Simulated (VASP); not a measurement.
A run of VASP 6.6.1 is set up as follows.

File INCAR:

```
SYSTEM = CoSn
ALGO = Normal ; EDIFF = 1E-6
ENCUT = 600 ; GGA = PE
GGA_COMPAT = .FALSE. ; ISIF = 2
ISMEAR = 0 ; ISPIN = 2
LASPH = .TRUE. ; LCHARG = .TRUE.
LELF = .TRUE. ; LMAXMIX = 4
LORBIT = 11 ; LREAL = .FALSE.
LVHAR = .TRUE. ; LWAVE = .FALSE.
MAGMOM = 0 0 0 0 0 0 ; NBANDS = 48
NELM = 200 ; NUPDOWN = 0.0
PREC = Accurate ; SIGMA = 0.15
```

File KPOINTS:

```
k-points
0
G
  5 5 5
  0 0 0
```

The input POSCAR:

```
CoSn
1.0
    5.2460399300      0.0000000000      0.0000000000
   -2.6230199600      4.5432038500      0.0000000000
    0.0000000000      0.0000000000      4.1875903000
Co Sn
3 3
Direct
    0.0000000000      0.5000000000      0.0000000000
    0.5000000000      0.5000000000      0.0000000000
    0.5000000000      0.0000000000      0.0000000000
    0.6666666700      0.3333333300      0.5000000000
    0.3333333300      0.6666666700      0.5000000000
    0.0000000000      0.0000000000      0.0000000000
```

Potentials or basis: VASP PAW PBE potentials, release 64 (Co, Sn_d).

The run is started by

```bash
$ cat potpaw_PBE.64/Co/POTCAR potpaw_PBE.64/Sn_d/POTCAR > POTCAR
$ mpirun -np 1 vasp_std > vasp.out
```

Question: Estimate the pressure.

Answer: 4.0 GPa.

Stress tensor (GPa, compression positive):
```
3.76 0.00 0.00
0.00 3.76 0.00
0.00 0.00 4.46
```

Caveat: the cell stands under pressure; the total moment is fixed, so each spin has its own Fermi level.

Time and hardware: the PBE single point behind this (6 atoms in its input) took 6.7 min (wall time) on one MPI rank of virtual AMD Turin. The host was shared, so the time is rough.
